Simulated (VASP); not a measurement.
# Sn3As (Pm-3m) in VASP: notebook, part 2 of 2

VASP 6.6.1.

## (3) Single point, PBE

This run uses another cell than the first one, of 25.57 Å³/atom.

Input file INCAR:

```
SYSTEM = Sn3As
PREC = Accurate
ENCUT = 520
EDIFF = 1E-6
ISMEAR = 0
SIGMA = 0.1
LREAL = .FALSE.
LASPH = .TRUE.
NELM = 100
ALGO = Normal
ISIF = 2
LWAVE = .FALSE.
LCHARG = .FALSE.
GGA = PE
NBANDS = 32
```

Input file KPOINTS:

```
regular mesh
0
G
  4 4 4
  0 0 0
```

Input file POSCAR:

```
Sn3As
1.0
    4.6763347837      0.0000000000      0.0000000000
    0.0000000000      4.6763347837      0.0000000000
    0.0000000000      0.0000000000      4.6763347837
Sn As
3 1
Direct
    0.5000000000      0.0000000000      0.5000000000
    0.0000000000      0.5000000000      0.5000000000
    0.5000000000      0.5000000000      0.0000000000
    0.0000000000      0.0000000000      0.0000000000
```

Potentials or basis: VASP PAW PBE potentials, release 64 (Sn_d, As).

Command:

```console
cat potpaw_PBE.64/Sn_d/POTCAR potpaw_PBE.64/As/POTCAR > POTCAR
mpirun -np 1 vasp_std > vasp.out
```

OUTCAR:

```text
SYSTEM = Sn3As
   PREC = Accurate
   ENCUT = 520
   EDIFF = 1E-6
   ISMEAR = 0
   LREAL = .FALSE.
   LASPH = .TRUE.
   NELM = 100
   ISIF = 2
   GGA = PE

 ion  position               nearest neighbor table
   1  0.500  0.000  0.500-   2 3.31   3 3.31   4 3.31   3 3.31   4 3.31   2 3.31   3 3.31   3 3.31
                             2 3.31   4 3.31   4 3.31   2 3.31
   2  0.000  0.500  0.500-   1 3.31   3 3.31   4 3.31   3 3.31   4 3.31   1 3.31   4 3.31   4 3.31
                             1 3.31   3 3.31   3 3.31   1 3.31
   3  0.500  0.500  0.000-   1 3.31   2 3.31   4 3.31   1 3.31   2 3.31   1 3.31   4 3.31   1 3.31
                             2 3.31   4 3.31   2 3.31   4 3.31
   4  0.000  0.000  0.000-   1 3.31   2 3.31   3 3.31   1 3.31   2 3.31   2 3.31   3 3.31   2 3.31
                             1 3.31   3 3.31   1 3.31   3 3.31

  LATTYP: Found a simple cubic cell.
 ALAT       =     4.6763347837

  Lattice vectors:

 A1 = (   4.6763347837,   0.0000000000,   0.0000000000)
 A2 = (   0.0000000000,   4.6763347837,   0.0000000000)
 A3 = (   0.0000000000,   0.0000000000,   4.6763347837)

Analysis of symmetry for initial positions (statically):
=====================================================================
 Subroutine PRICEL returns:
 Original cell was already a primitive cell.

 Routine SETGRP: Setting up the symmetry group for a
 simple cubic supercell.

 Subroutine GETGRP returns: Found 48 space group operations
 (whereof 48 operations were pure point group operations)
 out of a pool of 48 trial point group operations.

The static configuration has the point symmetry O_h .

Analysis of symmetry for dynamics (positions and initial velocities):
=====================================================================
 Subroutine PRICEL returns:
 Original cell was already a primitive cell.

 Routine SETGRP: Setting up the symmetry group for a
 simple cubic supercell.

 Subroutine GETGRP returns: Found 48 space group operations
 (whereof 48 operations were pure point group operations)
 out of a pool of 48 trial point group operations.

The dynamic configuration has the point symmetry O_h .

 Subroutine INISYM returns: Found 48 space group operations
 (whereof 48 operations are pure point group operations),
 and found     1 'primitive' translations

----------------------------------------------------------------------------------------

                                     Primitive cell

  volume of cell :     102.2626

  direct lattice vectors                    reciprocal lattice vectors
     4.676334784  0.000000000  0.000000000     0.213842688  0.000000000  0.000000000
     0.000000000  4.676334784  0.000000000     0.000000000  0.213842688  0.000000000
     0.000000000  0.000000000  4.676334784     0.000000000  0.000000000  0.213842688

  length of vectors
     4.676334784  4.676334784  4.676334784     0.213842688  0.213842688  0.213842688

  position of ions in fractional coordinates (direct lattice)
     0.500000000  0.000000000  0.500000000
     0.000000000  0.500000000  0.500000000
     0.500000000  0.500000000  0.000000000
     0.000000000  0.000000000  0.000000000

  ion indices of the primitive-cell ions
   primitive index   ion index
                 1           1
                 2           2
                 3           3
                 4           4

[... 32 lines left out ...]
  0.500000  0.250000  0.000000     12.000000
  0.500000  0.500000  0.000000      3.000000
  0.250000  0.250000  0.250000      8.000000
  0.500000  0.250000  0.250000     12.000000
  0.500000  0.500000  0.250000      6.000000
  0.500000  0.500000  0.500000      1.000000
   k-points           NKPTS =     10   k-points in BZ     NKDIM =     10   number of bands    NBANDS=     32
   number of dos      NEDOS =    301   number of ions     NIONS =      4
   total plane-waves  NPLWV =  46656
   dimension x,y,z NGX =    36 NGY =   36 NGZ =   36
   dimension x,y,z NGXF=    72 NGYF=   72 NGZF=   72
   ions per type =               3   1
   NGX,Y,Z   is equivalent  to a cutoff of  12.80, 12.80, 12.80 a.u.
   NGXF,Y,Z  is equivalent  to a cutoff of  25.60, 25.60, 25.60 a.u.
 SYSTEM =  Sn3As
   PREC   = accura    normal or accurate (medium, high low for compatibility)
   ISTART =      0    job   : 0-new  1-cont  2-samecut
   ICHARG =      2    charge: 1-file 2-atom 10-const
   ISPIN  =      1    spin polarized calculation?
   LNONCOLLINEAR =      F non collinear calculations
   LSORBIT =      F    spin-orbit coupling
   LASPH  =      T    aspherical Exc in radial PAW
   ENCUT  =  520.0 eV  38.22 Ry    6.18 a.u.   8.69  8.69  8.69*2*pi/ulx,y,z
   NELM   =    100;   NELMIN=  2; NELMDL= -5     # of ELM steps
   EDIFF  = 0.1E-05   stopping-criterion for ELM
   LREAL  =      F    real-space projection
   EDIFFG = 0.1E-04   stopping-criterion for IOM
   NSW    =      0    number of steps for IOM
   IBRION =     -1    ionic relax: 0-MD 1-quasi-New 2-CG
   NFREE  =      0    steps in history (QN), initial steepest desc. (CG)
   ISIF   =      2    stress and relaxation
   ISYM   =      2    0-nonsym 1-usesym 2-fastsym
   POTIM  = 0.5000    time-step for ionic-motion
   TEBEG  =    0.0;   TEEND  =   0.0 temperature during run
   PSTRESS=    0.0 pullay stress
   NELECT =      47.0000    total number of electrons
   NUPDOWN=      -1.0000    fix difference up-down
   EMIN   =  10.00;   EMAX   =-10.00  energy-range for DOS
   EFERMI =   0.00;   METHOD = LEGACY
   ISMEAR =     0;   SIGMA  =   0.10  broadening in eV -4-tet -1-fermi 0-gaus
   EFERMI_NEDOS =   21; number of points for ismear=-14 and -15
   IALGO  =     38    algorithm
   IMIX   =      4    mixing-type and parameters
     AMIX     =   0.40;   BMIX     =  1.00
     AMIX_MAG =   1.60;   BMIX_MAG =  1.00
  volume/ion in A,a.u.               =      25.57       172.53
  Fermi-wavevector in a.u.,A,eV,Ry     =   1.263383  2.387449 21.716773  1.596138
  Thomas-Fermi vector in A             =   2.396743
   LORBIT       =      0    0 simple, 1 ext, 2 COOP (PROOUT), +10 PAW based schemes
   GGA     = PE    functional components
   LHFCALC =     F    Hartree Fock is set to
   AEXX    =    0.0000 exact exchange contribution
   IVDW    =     0    specifies the selected vdW correction
   LEPSILON=     F    determine dielectric tensor
   LRPA    =     F    only Hartree local field effects (RPA)
 non-spin polarized calculation
 Gauss-broadening in eV      SIGMA  =   0.10
  energy-cutoff  :      520.00
  volume of cell :      102.26
 maximum number of plane-waves:      2800
 NGX is ok and might be reduce to    36

 number of electron      46.9999949 magnetization

 Free energy of the ion-electron system (eV)
  ---------------------------------------------------
  ext. energy  EPLUGINS =         0.00000000
  ---------------------------------------------------
  free energy    TOTEN  =       -15.63615857 eV

  energy without entropy =      -15.62251008  energy(sigma->0) =      -15.62933432

 E-fermi :   7.6857     XC(G=0): -10.3644

 val. band max:        7.5995330952   @ k =   0.2500   0.0000   0.0000
 cond. band min:       7.7435725613   @ k =   0.5000   0.5000   0.0000
 fundamental gap:      0.1440394661
 Fermi energy:         7.6856738600

 k-point     1 :       0.0000    0.0000    0.0000
  band No.  band energies     occupation
      1     -14.1215      2.00000
      2     -14.1215      2.00000
      3     -14.1215      2.00000
      4     -14.0738      2.00000
      5     -14.0733      2.00000
      6     -14.0733      2.00000
[... 339 lines left out ...]
     31      14.0850      0.00000
     32      15.7846      0.00000

------------------------ aborting loop because EDIFF is reached ----------------------------------------

  FORCE on cell =-STRESS in cart. coord.  units (eV):
  Direction    XX          YY          ZZ          XY          YZ          ZX
  --------------------------------------------------------------------------------------
  -------------------------------------------------------------------------------------
  Total        0.0228987      0.0228987      0.0228987      0.0000000     -0.0000000      0.0000000
  in kB        0.3587607      0.3587607      0.3587607      0.0000000     -0.0000000      0.0000000
  external PRESSURE =       0.3587607 kB  Pullay stress =       0.0000000 kB

 VOLUME and BASIS-vectors are now :
 -----------------------------------------------------------------------------
  energy-cutoff  :      520.00
  volume of cell :      102.26
      direct lattice vectors                 reciprocal lattice vectors
     4.676334784  0.000000000  0.000000000     0.213842688  0.000000000  0.000000000
     0.000000000  4.676334784  0.000000000     0.000000000  0.213842688  0.000000000
     0.000000000  0.000000000  4.676334784     0.000000000  0.000000000  0.213842688

 POSITION                                       TOTAL-FORCE (eV/Angst)
 -----------------------------------------------------------------------------------
      2.33817      0.00000      2.33817         0.000000      0.000000      0.000000
      0.00000      2.33817      2.33817         0.000000      0.000000      0.000000
      2.33817      2.33817      0.00000         0.000000      0.000000      0.000000
      0.00000      0.00000      0.00000         0.000000      0.000000      0.000000
 -----------------------------------------------------------------------------------
    total drift:                                0.000000      0.000000      0.000000

  FREE ENERGIE OF THE ION-ELECTRON SYSTEM (eV)
  ---------------------------------------------------
  free  energy   TOTEN  =       -15.6361585720 eV

  energy  without entropy=      -15.6225100773  energy(sigma->0) =      -15.62933432
```

Run time: 39 s. Hardware: 1 thread of Intel Xeon 8259CL, shared host; peak memory 0.21 GiB.

Results:

- Free energy: -15.6362 eV
- Pressure: 0.0 GPa
- Band gap on the k mesh: zero (an odd number of electrons rules out a gap without spin polarisation)

Caveat: spin-orbit coupling is left out, which moves the levels of the heavy elements.

## (4) Relaxation of cell and atoms, PBE

Input file INCAR:

```
SYSTEM = Sn3As
PREC     = Accurate       ! precision mode
ENCUT    = 600            ! plane-wave cutoff, eV
EDIFF    = 1E-6           ! SCF threshold, eV
ISMEAR   = 0              ! smearing method
SIGMA    = 0.1            ! smearing width, eV
LREAL    = .False.        ! projectors in reciprocal space
LASPH    = .True.         ! aspherical terms in the spheres
NELM     = 100            ! most SCF steps
ALGO     = Normal         ! electronic algorithm
ISIF     = 3              ! what is computed and relaxed
LWAVE    = .False.        ! write WAVECAR
LCHARG   = .False.        ! write CHGCAR
GGA      = PE             ! functional
IBRION   = 2              ! ionic algorithm
NSW      = 90             ! ionic steps
EDIFFG   = -0.04          ! ionic threshold
```

Input file KPOINTS:

```
regular mesh
0
Gamma
  4 4 4
  0 0 0
```

Input file POSCAR:

```
Sn3As
1.0
    4.5456305900      0.0000000000      0.0000000000
    0.0000000000      4.5456305900      0.0000000000
    0.0000000000      0.0000000000      4.5456305900
Sn As
3 1
Direct
    0.5000000000      0.0000000000      0.5000000000
    0.0000000000      0.5000000000      0.5000000000
    0.5000000000      0.5000000000      0.0000000000
    0.0000000000      0.0000000000      0.0000000000
```

Potentials or basis: VASP PAW PBE potentials, release 64 (Sn_d, As).

Command:

```console
cat potpaw_PBE.64/Sn_d/POTCAR potpaw_PBE.64/As/POTCAR > POTCAR
mpirun -np 1 vasp_std > vasp.out
```

OUTCAR:

```text
SYSTEM = Sn3As
   PREC = Accurate
   ENCUT = 600
   EDIFF = 1E-6
   ISMEAR = 0
   LREAL = .False.
   LASPH = .True.
   NELM = 100
   ISIF = 3
   GGA = PE
   IBRION = 2
   NSW = 90
   EDIFFG = -0.04

 ion  position               nearest neighbor table
   1  0.500  0.000  0.500-   2 3.21   3 3.21   4 3.21   3 3.21   4 3.21   2 3.21   3 3.21   3 3.21
                             2 3.21   4 3.21   4 3.21   2 3.21
   2  0.000  0.500  0.500-   1 3.21   3 3.21   4 3.21   3 3.21   4 3.21   1 3.21   4 3.21   4 3.21
                             1 3.21   3 3.21   3 3.21   1 3.21
   3  0.500  0.500  0.000-   1 3.21   2 3.21   4 3.21   1 3.21   2 3.21   1 3.21   4 3.21   1 3.21
                             2 3.21   4 3.21   2 3.21   4 3.21
   4  0.000  0.000  0.000-   1 3.21   2 3.21   3 3.21   1 3.21   2 3.21   2 3.21   3 3.21   2 3.21
                             1 3.21   3 3.21   1 3.21   3 3.21

  LATTYP: Found a simple cubic cell.
 ALAT       =     4.5456305900

  Lattice vectors:

[... 176 lines left out ...]
  Total        3.5323033      3.5323033      3.5323033      0.0000000      0.0000000     -0.0000000
  in kB       60.2540370     60.2540370     60.2540370      0.0000000      0.0000000     -0.0000000
  external PRESSURE =      60.2540370 kB  Pullay stress =       0.0000000 kB
[... 63 lines left out ...]
--------------------------------------- Ionic step        3  -------------------------------------------

 number of electron      46.9999949 magnetization

 Free energy of the ion-electron system (eV)
  ---------------------------------------------------
  ext. energy  EPLUGINS =         0.00000000
  ---------------------------------------------------
  free energy    TOTEN  =       -15.63497925 eV

  energy without entropy =      -15.62130044  energy(sigma->0) =      -15.62813985

 E-fermi :   7.6786     XC(G=0): -10.3614

 val. band max:        7.5924415261   @ k =   0.2500   0.0000   0.0000
 cond. band min:       7.7365938779   @ k =   0.5000   0.5000   0.0000
 fundamental gap:      0.1441523519
 Fermi energy:         7.6785674212

 k-point     1 :       0.0000    0.0000    0.0000
  band No.  band energies     occupation
      1     -14.1288      2.00000
      2     -14.1288      2.00000
      3     -14.1288      2.00000
      4     -14.0811      2.00000
      5     -14.0808      2.00000
      6     -14.0808      2.00000
[... 330 lines left out ...]
  FREE ENERGIE OF THE ION-ELECTRON SYSTEM (eV)
  ---------------------------------------------------
  free  energy   TOTEN  =       -15.6349792484 eV

  energy  without entropy=      -15.6213004416  energy(sigma->0) =      -15.62813985

 reached required accuracy - stopping structural energy minimisation
```

OSZICAR:

```text
N       E                     dE             d eps       ncg     rms          rms(c)
DAV:   1     0.446140381114E+03    0.44614E+03   -0.25989E+04   564   0.278E+03
DAV:   2     0.400691516263E+02   -0.40607E+03   -0.40031E+03   560   0.611E+02
DAV:   3    -0.128593234942E+02   -0.52928E+02   -0.49804E+02   652   0.191E+02
[... 26 lines left out ...]
DAV:   4    -0.156367458015E+02    0.41455E-02   -0.91510E-03   568   0.880E-01    0.146E-01
DAV:   5    -0.156350558103E+02    0.16900E-02   -0.17514E-03   660   0.324E-01    0.440E-02
DAV:   6    -0.156349805545E+02    0.75256E-04   -0.17357E-04   744   0.112E-01    0.199E-02
DAV:   7    -0.156349794443E+02    0.11103E-05   -0.15427E-05   588   0.372E-02    0.241E-03
DAV:   8    -0.156349792484E+02    0.19585E-06   -0.10645E-06   324   0.104E-02
   3 F= -.15634979E+02 E0= -.15628140E+02  d E =-.146167E+00
```

It took 1.7 min on 1 thread of Intel Xeon 8259CL, shared host; peak memory 0.22 GiB.

Results:

```yaml
Free_energy: -15.6350 eV
Relaxed_volume: 25.58 Å³/atom
Relaxed_cell: a = 4.677 Å, b = 4.677 Å, c = 4.677 Å, α = 90.00°, β = 90.00°, γ = 90.00°
Space_group_after_relaxing_to_0.1_Å: Pm-3m (No. 221)
Energy_gained_by_relaxing: 36.5 meV/atom
Ionic_steps: 3
Pressure_after_relaxing: 0.0 GPa
Band_gap_on_the_k_mesh: zero (an odd number of electrons rules out a gap without spin polarisation)
```

The path:
| step | energy change (eV) | largest force (eV/Å) | pressure (GPa) | volume (Å³) |
| --- | --- | --- | --- | --- |
| 1 | 0.0000 | 0.0000 | 6.03 | 93.93 |
| 2 | -0.1187 | 0.0000 | -2.04 | 106.45 |
| 3 | -0.1462 | 0.0000 | 0.00 | 102.33 |

Final structure:
```
Sn As
1.0
     4.67734    0.00000    0.00000
     0.00000    4.67734    0.00000
     0.00000    0.00000    4.67734
Sn As
3 1
Direct
  0.50000 0.00000 0.50000
  0.00000 0.50000 0.50000
  0.50000 0.50000 0.00000
  0.00000 0.00000 0.00000
```

Levels at points of the mesh, in eV from the Fermi level:
| k point | band 19 | band 20 | band 21 | band 22 | band 23 | band 24 | band 25 | band 26 | band 27 | band 28 |
| --- | --- | --- | --- | --- | --- | --- | --- | --- | --- | --- |
| (0.00, 0.00, 0.00) | -4.80 | -4.07 | -4.07 | -4.07 | 0.83 | 0.83 | 0.83 | 2.36 | 2.36 | 2.36 |
| (0.50, 0.00, 0.00) | -4.36 | -2.55 | -2.55 | -1.87 | -1.87 | -1.03 | -0.21 | 2.50 | 2.69 | 2.92 |
| (0.50, 0.50, 0.00) | -7.95 | -1.99 | -1.46 | -1.22 | -1.22 | -0.58 | 0.06 | 0.06 | 0.08 | 4.10 |
| (0.50, 0.50, 0.50) | -6.88 | -5.08 | -5.08 | -5.08 | -4.92 | 3.48 | 3.48 | 3.48 | 6.15 | 6.15 |

Caveat: spin-orbit coupling is left out, which moves the levels of the heavy elements.

## (5) Single point, PBE

This run uses another cell than the first one, of 25.87 Å³/atom.

Input file INCAR:

```
SYSTEM = Sn3As
ALGO = Fast
EDIFF = 1E-6
ENCUT = 520
GGA = PE
ISIF = 2
ISMEAR = 0
LASPH = .True.
LCHARG = .False.
LREAL = .False.
LWAVE = .False.
NBANDS = 32
NELM = 100
PREC = Accurate
SIGMA = 0.1
```

Input file KPOINTS:

```
k-points
0
Gamma
  10 10 10
  0 0 0
```

Input file POSCAR:

```
Sn3As
1.0
    4.6945595095      0.0000000000      0.0000000000
    0.0000000000      4.6945595095      0.0000000000
    0.0000000000      0.0000000000      4.6945595095
Sn As
3 1
Direct
    0.5000000000      0.0000000000      0.5000000000
    0.0000000000      0.5000000000      0.5000000000
    0.5000000000      0.5000000000      0.0000000000
    0.0000000000      0.0000000000      0.0000000000
```

Command:

```console
cat potpaw_PBE.64/Sn_d/POTCAR potpaw_PBE.64/As/POTCAR > POTCAR
mpirun -np 1 vasp_std > vasp.out
```

Wall time 4.4 min (1 thread of Intel Xeon 8259CL, shared host); peak memory 0.3 GiB.

The run converged. Its results:

- Free energy: -15.6520 eV
- Pressure: 0.0 GPa
- Band gap on the k mesh: zero (an odd number of electrons rules out a gap without spin polarisation)

Levels at points of the mesh, in eV from the Fermi level:
```tsv
k point	band 20	band 21	band 22	band 23	band 24	band 25	band 26	band 27
(0.00, 0.00, 0.00)	-3.99	-3.99	-3.99	0.85	0.85	0.85	2.38	2.38
(0.50, 0.00, 0.00)	-2.47	-2.47	-1.83	-1.83	-0.99	-0.13	2.46	2.67
(0.50, 0.50, 0.00)	-1.93	-1.38	-1.19	-1.19	-0.61	0.07	0.11	0.11
(0.50, 0.50, 0.50)	-4.97	-4.97	-4.97	-4.89	3.47	3.47	3.47	6.07
```

Caveat: spin-orbit coupling is left out, which moves the levels of the heavy elements.

## (6) Overview

```csv
task,cell,k mesh,cutoff (eV),gap on the mesh (eV),pressure (GPa)
single point,"a = 4.546 Å, 4 atoms",4 × 4 × 4,520,none,6.0
single point,"a = 4.676 Å, 4 atoms",4 × 4 × 4,520,none,0.0
relaxation of cell and atoms,"relaxed from a = 4.546 Å, 4 atoms",4 × 4 × 4,600,none,0.0
single point,"a = 4.695 Å, 4 atoms",10 × 10 × 10,520,none,0.0
```

Alike in all rows: level PBE; potentials or basis VASP PAW PBE potentials, release 64 (Sn_d, As); no spin polarisation; smearing gaussian 0.1 eV.

Caveats: spin-orbit coupling is left out, which moves the levels of the heavy elements; the cell stands under pressure (at least some runs).

Absolute energies hang on the potentials; compare differences alone.

The gap in the log of VASP goes by the Fermi energy; the results here count the filled bands.